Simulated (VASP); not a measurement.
Wanted: the native input for a VASP 6.6.1 run.

```
Task                   : single point
Functional             : r2SCAN
Potentials or basis    : VASP PAW PBE potentials, release 64 (Zn, S)
Cutoff                 : 520 eV
k mesh                 : 12 × 12 × 6
Occupations            : fermi-dirac, width 0.02 eV
Spin                   : no spin polarisation
Dipole correction      : no
Further INCAR settings : ALGO = Normal; EDIFF = 1e-07; NBANDS = 26
```

Crystal: ZnS.

```
CELL_PARAMETERS angstrom
3.80714 0.00000 0.00000
-1.90357 3.29708 0.00000
0.00000 0.00000 6.24776
ATOMIC_POSITIONS crystal
Zn 0.33333 0.66667 0.00539
Zn 0.66667 0.33333 0.50539
S 0.33333 0.66667 0.37961
S 0.66667 0.33333 0.87961
```

These files were run (other wordings do the same):

POSCAR

```
ZnS
1.0
    3.8071395307      0.0000000029      0.0000000000
   -1.9035697679      3.2970795479      0.0000000000
    0.0000000000      0.0000000000      6.2477592900
Zn S
2 2
Direct
    0.3333333333      0.6666666667      0.0053942600
    0.6666666667      0.3333333333      0.5053942600
    0.3333333333      0.6666666667      0.3796057400
    0.6666666667      0.3333333333      0.8796057400
```

INCAR.step1

```
SYSTEM = ZnS
PREC = Accurate
ENCUT = 520
ISMEAR = -1
SIGMA = 0.02
LREAL = .False.
LASPH = .True.
NELM = 100
NBANDS = 26
GGA = PE
ALGO = Normal
EDIFF = 1E-4
LWAVE = .True.
LCHARG = .False.
```

INCAR.step2

```
SYSTEM = ZnS
PREC = Accurate
ENCUT = 520
EDIFF = 1E-7
ISMEAR = -1
SIGMA = 0.02
LREAL = .False.
LASPH = .True.
NELM = 100
ALGO = Normal
ISIF = 2
LWAVE = .False.
LCHARG = .False.
METAGGA = R2SCAN
LMIXTAU = .True.
NBANDS = 26
ISTART = 1
```

KPOINTS

```
Automatic mesh
0
Gamma
  12 12 6
  0 0 0
```

Potentials or basis: VASP PAW PBE potentials, release 64 (Zn, S).

Command:

```console
$ cat potpaw_PBE.64/Zn/POTCAR potpaw_PBE.64/S/POTCAR > POTCAR
$ cp INCAR.step1 INCAR
$ mpirun -np 1 vasp_std > vasp.out
$ cp INCAR.step2 INCAR
$ mpirun -np 1 vasp_std > vasp.out
```

Results of the run:

```
Pressure               : 0.0 GPa
Band gap on the k mesh : 2.78 eV
```

Caveat: the PAW data sets were made with another functional, which shifts forces and pressure a little.

It took 7.8 min on 1 thread of Oxide Virtual Turin-like Processor, on a shared host, peak memory 0.25 GiB.
